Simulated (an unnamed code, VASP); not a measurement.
## GaN: VASP beside the unnamed code

```
CELL_PARAMETERS angstrom
3.12590 0.00000 0.00000
-1.56295 2.70711 0.00000
0.00000 0.00000 10.34948
ATOMIC_POSITIONS crystal
Ga 0.00000 0.00000 0.28295
Ga 0.33333 0.66667 0.52938
Ga 0.66667 0.33333 0.02938
Ga 0.00000 0.00000 0.78295
N 0.33333 0.66667 0.85347
N 0.00000 0.00000 0.59420
N 0.66667 0.33333 0.35347
N 0.00000 0.00000 0.09420
```

Alike in both runs: functional r2SCAN; k mesh 12 × 12 × 4; occupations gaussian, width 0.02 eV; no spin polarisation.

The unnamed code relaxed the structure, and its values are those at the end. VASP's run is a single point on that final structure, the one shown.

```csv
,VASP,unnamed code
version,VASP 6.6.1,unnamed code
potentials or method,"VASP PAW PBE potentials, release 64 (Ga_d, N)","scalar-relativistic, plane waves, PAW"
plane-wave cutoff (eV),520,500
valence electrons in the cell,72,72
```

VASP gave:

| Item | Value |
| --- | --- |
| gap on the k mesh at the Fermi level (eV) | 1.76 |
| least direct gap on the mesh (eV) | 1.76 |
| pressure (GPa) | 1.1 |
| rms of the force components (eV/Å) | 0.026 |

Estimate the unnamed code's values.

gap on the k mesh at the Fermi level (eV): 1.77; least direct gap on the mesh (eV): 1.77; pressure (GPa): 0.0; rms of the force components (eV/Å): 0.000.

VASP's potentials were made for PBE, not for r2SCAN.

Run times:

|  | VASP | unnamed code |
| --- | --- | --- |
| wall time | not given | 93 s |
| run on | 1 core | 2 threads |
| processor | Intel Xeon Platinum 8488C (Sapphire Rapids) | Intel Xeon 6975P-C (Granite Rapids) |
| launch command | `mpirun -np 1 vasp_std > vasp.out` | `dft run input.yaml --threads 2 --pin off --max-ram 5120MiB --backend cpu --events-out ev --progress --plain --runs-dir out` |

Each time is that of a single run on a host shared with other jobs, which can slow it. The unnamed code's time covers its whole relaxation, of 7 steps. The unnamed code was a development build.
